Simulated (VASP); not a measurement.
# AsP in VASP: vibrations by perturbation theory with PBE

Aim: the vibrations by perturbation theory of AsP with PBE.

Program: VASP 6.6.1. These are calculated values, not measurements. Logs are shortened: lines on timing, memory, paths and dates and some standing lists are left out, and cuts for length are marked.

### Step 1. The cell of the first run

The cell holds a sheet with vacuum, 2 atoms: a = 3.454 Å, b = 3.454 Å, c = 26.227 Å, α = 90.00°, β = 90.00°, γ = 120.00°.

### Step 2. Vibrations by perturbation theory, PBE

INCAR

```
  ALGO = Normal
  EDIFF = 1E-8
  ENCUT = 510
  GGA = PE
  GGA_COMPAT = F
  IBRION = 8
  ISIF = 2
  ISMEAR = 0
  LASPH = T
  LCHARG = F
  LREAL = F
  LWAVE = F
  NELM = 120
  NELMDL = -8
  NSW = 1
  PREC = Accurate
  SIGMA = 0.01
```

KPOINTS

```
k-points
0
Gamma
  12 12 1
```

POSCAR

```
AsP
1.0
    3.4539749170      0.0000000000      0.0000000000
   -1.7269874585      2.9912300222      0.0000000000
    0.0000000000      0.0000000000     26.2272627200
P As
1 1
Direct
    0.0000000000      0.0000000000      0.2798864586
    0.3333333333      0.6666666667      0.3301657672
```

Potentials or basis: VASP PAW PBE potentials, release 64 (P, As).

Launch:

```sh
> cat potpaw_PBE.64/P/POTCAR potpaw_PBE.64/As/POTCAR > POTCAR
> mpirun -np 1 vasp_std > vasp.out
```

OUTCAR:

```text
EDIFF = 1E-8
   ENCUT = 510
   GGA = PE
   IBRION = 8
   ISIF = 2
   ISMEAR = 0
   LASPH = T
   LREAL = F
   NELM = 120
   NELMDL = -8
   NSW = 1
   PREC = Accurate

 ion  position               nearest neighbor table
   1  0.000  0.000  0.280-   2 2.39   2 2.39   2 2.39
   2  0.333  0.667  0.330-   1 2.39   1 2.39   1 2.39

  LATTYP: Found a hexagonal cell.
 ALAT       =     3.4539749170
 C/A-ratio  =     7.5933564517

  Lattice vectors:

 A1 = (   3.4539749170,   0.0000000000,   0.0000000000)
 A2 = (  -1.7269874585,   2.9912300222,   0.0000000000)
 A3 = (   0.0000000000,   0.0000000000,  26.2272627200)

Analysis of symmetry for initial positions (statically):
=====================================================================
 Subroutine PRICEL returns:
 Original cell was already a primitive cell.

 Routine SETGRP: Setting up the symmetry group for a
 hexagonal supercell.

 Subroutine GETGRP returns: Found  6 space group operations
 (whereof  6 operations were pure point group operations)
 out of a pool of 24 trial point group operations.

The static configuration has the point symmetry C_3v.

Analysis of symmetry for dynamics (positions and initial velocities):
=====================================================================
 Subroutine PRICEL returns:
 Original cell was already a primitive cell.

 Routine SETGRP: Setting up the symmetry group for a
 hexagonal supercell.

 Subroutine GETGRP returns: Found  6 space group operations
 (whereof  6 operations were pure point group operations)
 out of a pool of 24 trial point group operations.

The dynamic configuration has the point symmetry C_3v.

 Subroutine INISYM returns: Found  6 space group operations
 (whereof  6 operations are pure point group operations),
[... 382 lines left out ...]
  Total        0.0234511      0.0234511      0.0332473      0.0000000      0.0000000      0.0000000
  in kB        0.1386604      0.1386604      0.1965825      0.0000000      0.0000000      0.0000000
  external PRESSURE =       0.1579678 kB  Pullay stress =       0.0000000 kB

 VOLUME and BASIS-vectors are now :
 -----------------------------------------------------------------------------
  energy-cutoff  :      510.00
  volume of cell :      270.97
      direct lattice vectors                 reciprocal lattice vectors
     3.453974917  0.000000000  0.000000000     0.289521500  0.167155316  0.000000000
    -1.726987459  2.991230022  0.000000000     0.000000000  0.334310632  0.000000000
     0.000000000  0.000000000 26.227262720     0.000000000  0.000000000  0.038128264

 POSITION                                       TOTAL-FORCE (eV/Angst)
 -----------------------------------------------------------------------------------
      0.00000      0.00000      7.34066        -0.000000      0.000000     -0.029145
     -0.00000      1.99415      8.65934         0.000000     -0.000000      0.029145
 -----------------------------------------------------------------------------------
    total drift:                                0.000000      0.000000     -0.000007

  FREE ENERGIE OF THE ION-ELECTRON SYSTEM (eV)
  ---------------------------------------------------
  free  energy   TOTEN  =        -9.9405420495 eV

  energy  without entropy=       -9.9405420495  energy(sigma->0) =       -9.94054205

[... ionic steps 2 to 3 ...]

--------------------------------------- Ionic step        4  -------------------------------------------

------------------------ aborting loop because EDIFF is reached ----------------------------------------
[... 11 lines left out ...]
[... ionic steps 8 to 8 ...]

--------------------------------------- Ionic step        9  -------------------------------------------

 Free energy of the ion-electron system (eV)
  ---------------------------------------------------
  ---------------------------------------------------
  free energy    TOTEN  =        -0.06763581 eV

  energy without entropy =       -0.06763581

------------------------ aborting loop because EDIFF is reached ----------------------------------------

 INTERNAL STRAIN TENSOR  FOR ION    2  DIRECTION 3   (eV/Angst):
 -----------------------------------------------------------------------------
    -6.09646 -0.00000 -0.00000
     0.00000 -6.09646 -0.00000
    -0.00000 -0.00000-18.79316

 INTERNAL STRAIN TENSOR FOR ION    2 for displacements in x,y,z  (eV/Angst):
          X           Y           Z          XY          YZ          ZX
  --------------------------------------------------------------------------------
  x    -0.00000     0.00000     0.00000     2.83412     0.00000   -11.21054
  y     2.83412    -2.83412     0.00000     0.00000   -10.86243     0.00000
  z    -6.09646    -6.09646   -18.79316     0.00000     0.00000     0.00000

 SECOND DERIVATIVES (NOT SYMMETRIZED)
 ------------------------------------
               1X          1Y          1Z          2X          2Y          2Z
  1X    -8.732110    0.000000    0.000000    8.732110    0.000000    0.000000
  1Y     0.000000   -8.732110    0.000000   -0.000000    8.732110    0.000000
  1Z     0.000000   -0.000000  -14.272060    0.000000    0.000000   14.272060
  2X     8.732268    0.000000    0.000000   -8.732268    0.000000    0.000000
  2Y     0.000000    8.732268    0.000000    0.000000   -8.732268    0.000000
  2Z     0.000000    0.000000   14.268879    0.000000    0.000000  -14.268879

 Eigenvectors and eigenvalues of the dynamical matrix
 ----------------------------------------------------

   1 f  =   12.615845 THz    79.267692 2PiTHz  420.819295 cm-1    52.174919 meV
             X         Y         Z           dx          dy          dz
      0.000000  0.000000  7.340656     0.000000   -0.000000   -0.841161
     -0.000000  1.994153  8.659344     0.000000    0.000000    0.540785
[... 21 lines left out ...]
   6 f/i=    0.000640 THz     0.004019 2PiTHz    0.021336 cm-1     0.002645 meV
             X         Y         Z           dx          dy          dz
      0.000000  0.000000  7.340656     0.000000   -0.000000    0.540785
     -0.000000  1.994153  8.659344     0.000000   -0.000000    0.841161

--------------------------------------------------------------------------------------------------------

 ELASTIC MODULI CONTR FROM IONIC RELAXATION (kBar)
 Direction    XX          YY          ZZ          XY          YZ          ZX
 --------------------------------------------------------------------------------
 XX         -20.9364     -9.8731    -47.4691      0.0000     21.2074     -0.0000
 YY          -9.8731    -20.9364    -47.4691     -0.0000    -21.2074      0.0000
 ZZ         -47.4691    -47.4691   -146.2743      0.0000      0.0000      0.0000
 XY           0.0000     -0.0000      0.0000     -5.5316     -0.0000     21.5478
 YZ          21.2074    -21.2074      0.0000     -0.0000    -81.3057      0.0000
 ZX          -0.0000      0.0000      0.0000     21.5478      0.0000    -83.9368
 --------------------------------------------------------------------------------
```

stdout:

```text
POSCAR found type information on POSCAR P As
 POSCAR found :  2 types and       2 ions
 scaLAPACK will be used
 LDA part: xc-table for (Slater+PW92), standard interpolation
 POSCAR, INCAR and KPOINTS ok, starting setup
 FFT: planning ... GRIDC
 FFT: planning ... GRID_SOFT
 FFT: planning ... GRID
 WAVECAR not read
 entering main loop
 Linear response reoptimize wavefunctions to high precision
 Linear response DOF=           4
 Linear response progress:
 first order change of Fermi-energy   0.11917E-03
 force on displaced ion       1 direction 1 :  -8.732   0.001   0.000
 Linear response progress:
 first order change of Fermi-energy  -0.10873E+02
 force on displaced ion       1 direction 3 :   0.000  -0.000 -14.272
 Linear response progress:
 first order change of Fermi-energy   0.12426E-03
 force on displaced ion       2 direction 1 :  -8.732   0.001  -0.000
 Linear response progress:
 first order change of Fermi-energy   0.10873E+02
 force on displaced ion       2 direction 3 :  -0.000  -0.000 -14.269
 Linear response finished
```

It took 9.1 min on 1 thread of AMD EPYC 9R45 (Zen 5), shared host; peak memory 0.79 GiB.

What came out:

| Item | Value |
| --- | --- |
| Highest phonon frequency at Γ | 421 cm⁻¹ |

Phonon frequencies in cm⁻¹ (negative: imaginary):
```csv
q point,frequencies
"(0.000, 0.000, 0.000)",0 0 0 329 329 421
```
